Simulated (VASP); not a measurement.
# MnS (Fm-3m) in VASP: settings compared

Aim: see how the results for MnS move with the level of theory and the settings. Levels: PBE-based screened hybrid with 35 % exact exchange, PBEsol+D4, PBEsol+D3(BJ), RPBE+D3(BJ). Tasks: single point, relaxation of cell and atoms.

Program: VASP 6.6.1. These are calculated values, not measurements. Logs are shortened: lines on timing, memory, paths and dates and some standing lists are left out, and cuts for length are marked.

## Step 1: The cell of the first run

Symmetry: Fm-3m, No. 225, cubic system. Conventional cell: a = 5.209 Å, b = 5.209 Å, c = 5.209 Å, α = 90.00°, β = 90.00°, γ = 90.00°. Within 3.4 Å of Mn (site symmetry m-3m) lie 6 S at 2.60 Å. Within 3.4 Å of S (site symmetry m-3m) lie 6 Mn at 2.60 Å.

## Step 2: Single point, PBE-based screened hybrid with 35 % exact exchange, collinear spin, ferromagnetic start

Contents of POSCAR:

```
MnS
1.0
    0.0000000000      2.6045000000      2.6045000000
    2.6045000000      0.0000000000      2.6045000000
    2.6045000000      2.6045000000      0.0000000000
Mn S
1 1
Direct
    0.0000000000      0.0000000000      0.0000000000
    0.5000000000      0.5000000000      0.5000000000
```

Contents of INCAR.step1:

```
PREC = Accurate
ENCUT = 400
EDIFF = 1E-5
ISMEAR = -1
SIGMA = 0.05
LREAL = F
LASPH = T
NELM = 200
ALGO = Normal
ISIF = 2
LWAVE = T
LCHARG = F
ISPIN = 2
MAGMOM = 4 0
LORBIT = 11
LMAXMIX = 4
GGA = PE
NBANDS = 20
GGA_COMPAT = F
```

Contents of INCAR.step2:

```
PREC = Accurate
ENCUT = 400
EDIFF = 1E-6
ISMEAR = -1
SIGMA = 0.05
LREAL = F
LASPH = T
NELM = 200
ALGO = Normal
ISIF = 2
LWAVE = F
LCHARG = F
ISPIN = 2
MAGMOM = 4 0
LORBIT = 11
LMAXMIX = 4
GGA = PE
LHFCALC = T
AEXX = 0.35
HFSCREEN = 0.2078699
PRECFOCK = Normal
ISTART = 1
NBANDS = 20
GGA_COMPAT = F
```

Contents of KPOINTS:

```
Automatic mesh
0
Gamma
  5 5 5
```

Potentials or basis: VASP PAW PBE potentials, release 64 (Mn_pv, S).

The run is started by

```bash
$ cat potpaw_PBE.64/Mn_pv/POTCAR potpaw_PBE.64/S/POTCAR > POTCAR
$ cp INCAR.step1 INCAR
$ mpirun -np 1 vasp_std > vasp.out
$ cp INCAR.step2 INCAR
$ mpirun -np 1 vasp_std > vasp.out
```

OUTCAR:

```text
PREC = Accurate
   ENCUT = 400
   EDIFF = 1E-6
   ISMEAR = -1
   LREAL = F
   LASPH = T
   NELM = 200
   ISIF = 2
   ISPIN = 2
   LORBIT = 11
   GGA = PE
   LHFCALC = T
   AEXX = 0.35
   HFSCREEN = 0.2078699
   PRECFOCK = Normal
   ISTART = 1

 ion  position               nearest neighbor table
   1  0.000  0.000  0.000-   2 2.60   2 2.60   2 2.60   2 2.60   2 2.60   2 2.60
   2  0.500  0.500  0.500-   1 2.60   1 2.60   1 2.60   1 2.60   1 2.60   1 2.60

  LATTYP: Found a face centered cubic cell.
 ALAT       =     5.2090000000

  Lattice vectors:

 A1 = (   0.0000000000,   2.6045000000,   2.6045000000)
 A2 = (   2.6045000000,   0.0000000000,   2.6045000000)
 A3 = (   2.6045000000,   2.6045000000,   0.0000000000)

Analysis of symmetry for initial positions (statically):
=====================================================================
 Subroutine PRICEL returns:
 Original cell was already a primitive cell.

 Routine SETGRP: Setting up the symmetry group for a
 face centered cubic supercell.

 Subroutine GETGRP returns: Found 48 space group operations
 (whereof 48 operations were pure point group operations)
 out of a pool of 48 trial point group operations.

The static configuration has the point symmetry O_h .

Analysis of symmetry for dynamics (positions and initial velocities):
=====================================================================
 Subroutine PRICEL returns:
 Original cell was already a primitive cell.

 Routine SETGRP: Setting up the symmetry group for a
 face centered cubic supercell.

 Subroutine GETGRP returns: Found 48 space group operations
 (whereof 48 operations were pure point group operations)
 out of a pool of 48 trial point group operations.

The dynamic configuration has the point symmetry O_h .

Analysis of structural, dynamic, and magnetic symmetry:
=====================================================================
 Subroutine PRICEL returns:
 Original cell was already a primitive cell.

 Routine SETGRP: Setting up the symmetry group for a
 face centered cubic supercell.

 Subroutine GETGRP returns: Found 48 space group operations
 (whereof 48 operations were pure point group operations)
 out of a pool of 48 trial point group operations.

The overall configuration has the point symmetry O_h .

 Subroutine INISYM returns: Found 48 space group operations
 (whereof 48 operations are pure point group operations),
 and found     1 'primitive' translations

----------------------------------------------------------------------------------------

                                     Primitive cell

  volume of cell :      35.3348

  direct lattice vectors                    reciprocal lattice vectors
     0.000000000  2.604500000  2.604500000    -0.191975427  0.191975427  0.191975427
     2.604500000  0.000000000  2.604500000     0.191975427 -0.191975427  0.191975427
     2.604500000  2.604500000  0.000000000     0.191975427  0.191975427 -0.191975427

  length of vectors
     3.683319223  3.683319223  3.683319223     0.332511194  0.332511194  0.332511194

  position of ions in fractional coordinates (direct lattice)
     0.000000000  0.000000000  0.000000000
     0.500000000  0.500000000  0.500000000

  ion indices of the primitive-cell ions
   primitive index   ion index
                 1           1
                 2           2

----------------------------------------------------------------------------------------

 KPOINTS: Automatic mesh

Automatic generation of k-mesh.
 Grid dimensions read from file:
 generate k-points for:    5    5    5

 Generating k-lattice:

  Cartesian coordinates                     Fractional coordinates (reciprocal lattice)
    -0.038395085  0.038395085  0.038395085     0.200000000  0.000000000  0.000000000
     0.038395085 -0.038395085  0.038395085     0.000000000  0.200000000  0.000000000
     0.038395085  0.038395085 -0.038395085     0.000000000  0.000000000  0.200000000

  Length of vectors
     0.066502239  0.066502239  0.066502239

  Shift w.r.t. Gamma in fractional coordinates (k-lattice)
     0.000000000  0.000000000  0.000000000

 Subroutine IBZKPT returns following result:
 ===========================================

 Found     10 irreducible k-points:

 Following reciprocal coordinates:
            Coordinates               Weight
  0.000000  0.000000  0.000000      1.000000
  0.200000  0.000000  0.000000      8.000000
  0.400000  0.000000  0.000000      8.000000
  0.200000  0.200000  0.000000      6.000000
  0.400000  0.200000  0.000000     24.000000
 -0.400000  0.200000  0.000000     24.000000
 -0.200000  0.200000  0.000000     12.000000
  0.400000  0.400000  0.000000      6.000000
 -0.400000  0.400000  0.000000     12.000000
 -0.400000  0.400000  0.200000     24.000000
   k-points           NKPTS =     10   k-points in BZ     NKDIM =    125   number of bands    NBANDS=     20
   number of dos      NEDOS =    301   number of ions     NIONS =      2
   total plane-waves  NPLWV =  13824
   dimension x,y,z NGX =    24 NGY =   24 NGZ =   24
   dimension x,y,z NGXF=    48 NGYF=   48 NGZF=   48
   ions per type =               1   1
   NGX,Y,Z   is equivalent  to a cutoff of  10.83, 10.83, 10.83 a.u.
   NGXF,Y,Z  is equivalent  to a cutoff of  21.66, 21.66, 21.66 a.u.
 SYSTEM =  unknown system
   PREC   = accura    normal or accurate (medium, high low for compatibility)
   ISTART =      1    job   : 0-new  1-cont  2-samecut
   ICHARG =      0    charge: 1-file 2-atom 10-const
   ISPIN  =      2    spin polarized calculation?
   LNONCOLLINEAR =      F non collinear calculations
   LSORBIT =      F    spin-orbit coupling
   LASPH  =      T    aspherical Exc in radial PAW
   ENCUT  =  400.0 eV  29.40 Ry    5.42 a.u.   6.01  6.01  6.01*2*pi/ulx,y,z
   NELM   =    200;   NELMIN=  2; NELMDL=  0     # of ELM steps
   EDIFF  = 0.1E-05   stopping-criterion for ELM
   LREAL  =      F    real-space projection
   EDIFFG = 0.1E-04   stopping-criterion for IOM
   NSW    =      0    number of steps for IOM
   IBRION =     -1    ionic relax: 0-MD 1-quasi-New 2-CG
   NFREE  =      0    steps in history (QN), initial steepest desc. (CG)
   ISIF   =      2    stress and relaxation
   ISYM   =      3    0-nonsym 1-usesym 2-fastsym
   POTIM  = 0.5000    time-step for ionic-motion
   TEBEG  =    0.0;   TEEND  =   0.0 temperature during run
   PSTRESS=    0.0 pullay stress
   NELECT =      19.0000    total number of electrons
   NUPDOWN=      -1.0000    fix difference up-down
   EMIN   =  10.00;   EMAX   =-10.00  energy-range for DOS
   EFERMI =   0.00;   METHOD = LEGACY
   ISMEAR =    -1;   SIGMA  =   0.05  broadening in eV -4-tet -1-fermi 0-gaus
   EFERMI_NEDOS =   21; number of points for ismear=-14 and -15
   IALGO  =     38    algorithm
   IMIX   =      1    mixing-type and parameters
     AMIX     =   0.40;   BMIX     =  1.00
     AMIX_MAG =   1.60;   BMIX_MAG =  1.00
  volume/ion in A,a.u.               =      17.67       119.23
  Fermi-wavevector in a.u.,A,eV,Ry     =   1.331246  2.515690 24.112464  1.772216
  Thomas-Fermi vector in A             =   2.460272
   LORBIT       =     11    0 simple, 1 ext, 2 COOP (PROOUT), +10 PAW based schemes
   GGA     = PE    functional components
   LHFCALC =     T    Hartree Fock is set to
   PRECFOCK=normal    Normal, Fast or Accurate (Low or Medium for compatibility)
   ENCUT4O =  -1.0   cutoff for four orbital integrals eV
   NKREDX  =     1    reduce k-point grid by
   NKREDY  =     1    reduce k-point grid by
   NKREDZ  =     1    reduce k-point grid by
   AEXX    =    0.3500 exact exchange contribution
   HFSCREEN=    0.2079 screening length (either q_TF or 0.3 A-1)
   HFSCREENC=   0.2079 screening length for correlation (either q_TF or 0.3 A-1)
   ENCUTFOCK=  -1.0 apply spherical cutoff to Coloumb kernel
   IVDW    =     0    specifies the selected vdW correction
   LEPSILON=     F    determine dielectric tensor
   LRPA    =     F    only Hartree local field effects (RPA)
 spin polarized calculation
  energy-cutoff  :      400.00
  volume of cell :       35.33
 maximum number of plane-waves:       656
  NGX = 20; NGY = 20; NGZ = 20

 number of electron      19.0000022 magnetization       4.9931329

 Free energy of the ion-electron system (eV)
  ---------------------------------------------------
  ext. energy  EPLUGINS =         0.00000000
  ---------------------------------------------------
  free energy    TOTEN  =       -23.10149865 eV

  energy without entropy =      -23.10149865  energy(sigma->0) =      -23.10149865

 E-fermi :   6.5231     XC(G=0):  -8.0183

 val. band max:        5.5393372702   @ k =  -0.2000   0.2000   0.0000
 cond. band min:       7.4561311931   @ k =   0.4000   0.4000   0.0000
 fundamental gap:      1.9167939229
 Fermi energy:         6.5231441068

 spin component 1

 k-point     1 :       0.0000    0.0000    0.0000
  band No.  band energies     occupation
      1     -50.7267      1.00000
      2     -50.7267      1.00000
      3     -50.7267      1.00000
      4     -10.5138      1.00000
      5       0.1279      1.00000
      6       0.1279      1.00000
[... 12 lines left out ...]
     19      19.4416      0.00000
     20      20.0864      0.00000

 k-point     2 :       0.2000    0.0000    0.0000
  band No.  band energies     occupation
      1     -50.7296      1.00000
      2     -50.7269      1.00000
      3     -50.7269      1.00000
      4     -10.0705      1.00000
      5      -0.2975      1.00000
      6      -0.2975      1.00000
[... 12 lines left out ...]
     19      18.9816      0.00000
     20      22.2836      0.00000
[... 142 lines left out ...]
      2     -50.7304      1.00000
      3     -50.7286      1.00000
      4      -8.8037      1.00000
      5      -0.6678      1.00000
      6      -0.5767      1.00000
[... 12 lines left out ...]
     19      23.8794      0.00000
     20      24.7087      0.00000

 k-point    10 :      -0.4000    0.4000    0.2000
  band No.  band energies     occupation
      1     -50.7330      1.00000
      2     -50.7309      1.00000
      3     -50.7290      1.00000
      4      -8.8363      1.00000
      5      -1.1167      1.00000
      6      -0.6197      1.00000
[... 12 lines left out ...]
     19      23.8459      0.00000
     20      24.4677      0.00000
 Fermi energy:         6.5231441068

 spin component 2

 k-point     1 :       0.0000    0.0000    0.0000
  band No.  band energies     occupation
      1     -43.2219      1.00000
      2     -43.2219      1.00000
      3     -43.2219      1.00000
      4     -10.1234      1.00000
      5       4.3728      1.00000
      6       4.3728      1.00000
[... 12 lines left out ...]
     19      21.7504      0.00000
     20      21.7672      0.00000

 k-point     2 :       0.2000    0.0000    0.0000
  band No.  band energies     occupation
      1     -43.2279      1.00000
      2     -43.2222      1.00000
      3     -43.2222      1.00000
      4      -9.6927      1.00000
      5       2.0572      1.00000
      6       3.6634      1.00000
[... 12 lines left out ...]
     19      20.1085      0.00000
     20      23.3570      0.00000
[... 143 lines left out ...]
      3     -43.2274      1.00000
      4      -8.3630      1.00000
      5       0.1096      1.00000
      6       1.2564      1.00000
[... 12 lines left out ...]
     19      24.2790      0.00000
     20      25.7783      0.00000

 k-point    10 :      -0.4000    0.4000    0.2000
  band No.  band energies     occupation
      1     -43.2357      1.00000
      2     -43.2320      1.00000
      3     -43.2269      1.00000
      4      -8.4255      1.00000
      5       0.1887      1.00000
      6       1.3486      1.00000
[... 12 lines left out ...]
     19      24.7006      0.00000
     20      25.3978      0.00000

------------------------ aborting loop because EDIFF is reached ----------------------------------------

  FORCE on cell =-STRESS in cart. coord.  units (eV):
  Direction    XX          YY          ZZ          XY          YZ          ZX
  --------------------------------------------------------------------------------------
  -------------------------------------------------------------------------------------
  Total        0.3387049      0.3387049      0.3387049      0.0000000      0.0000000      0.0000000
  in kB       15.3577984     15.3577984     15.3577984      0.0000000      0.0000000      0.0000000
  external PRESSURE =      15.3577984 kB  Pullay stress =       0.0000000 kB

 VOLUME and BASIS-vectors are now :
 -----------------------------------------------------------------------------
  energy-cutoff  :      400.00
  volume of cell :       35.33
      direct lattice vectors                 reciprocal lattice vectors
     0.000000000  2.604500000  2.604500000    -0.191975427  0.191975427  0.191975427
     2.604500000  0.000000000  2.604500000     0.191975427 -0.191975427  0.191975427
     2.604500000  2.604500000  0.000000000     0.191975427  0.191975427 -0.191975427

 POSITION                                       TOTAL-FORCE (eV/Angst)
 -----------------------------------------------------------------------------------
      0.00000      0.00000      0.00000         0.000000     -0.000000     -0.000000
      2.60450      2.60450      2.60450        -0.000000      0.000000      0.000000
 -----------------------------------------------------------------------------------
    total drift:                                0.000075      0.000027     -0.000043

  FREE ENERGIE OF THE ION-ELECTRON SYSTEM (eV)
  ---------------------------------------------------
  free  energy   TOTEN  =       -23.1014986467 eV

  energy  without entropy=      -23.1014986460  energy(sigma->0) =      -23.10149865

 total charge

# of ion       s       p       d       tot
------------------------------------------
    1        0.206   6.166   4.879  11.250
    2        1.309   2.500   0.000   3.810
--------------------------------------------------
tot          1.515   8.666   4.879  15.060

 magnetization (x)

# of ion       s       p       d       tot
------------------------------------------
    1        0.039   0.031   4.525   4.594
    2        0.022   0.078   0.000   0.100
--------------------------------------------------
tot          0.061   0.108   4.525   4.694
```

Run time: 17 min. Hardware: 1 thread of Intel Xeon Platinum 8488C (Sapphire Rapids), shared host; peak memory 0.25 GiB.

Results:

```
Free energy                                           : -23.1015 eV
Pressure                                              : 1.5 GPa
Band gap on the k mesh                                : 1.92 eV (least direct gap 4.42 eV)
Net moment                                            : 4.99 μB per cell
Site moments                                          : Mn +4.59; S +0.10 μB
Valence electrons inside the program's atomic spheres : Mn 11.25; S 3.81
```

Levels at points of the mesh, in eV from the valence-band top:
Spin up:
| k point | band 8 | band 9 | band 10 | band 11 | band 12 | band 13 | band 14 | band 15 | band 16 | band 17 |
| --- | --- | --- | --- | --- | --- | --- | --- | --- | --- | --- |
| (0.00, 0.00, 0.00) | -5.38 | -5.38 | -1.54 | -1.54 | -1.54 | 3.56 | 10.39 | 10.39 | 10.39 | 12.41 |
Spin down:
| k point | band 3 | band 4 | band 5 | band 6 | band 7 | band 8 | band 9 | band 10 | band 11 | band 12 |
| --- | --- | --- | --- | --- | --- | --- | --- | --- | --- | --- |
| (0.00, 0.00, 0.00) | -48.76 | -15.66 | -1.17 | -1.17 | -1.17 | 3.65 | 3.65 | 3.65 | 3.76 | 3.76 |

Caveat: the PAW data sets were made with another functional, which shifts forces and pressure a little; an odd mesh through Γ misses points on the zone boundary, where band edges can lie; a cell with one magnetic atom can't hold antiferromagnetic order, which such compounds often take.

(Part 1 of 4 ends here.)

The gap in the log of VASP goes by the Fermi energy; the results here count the filled bands.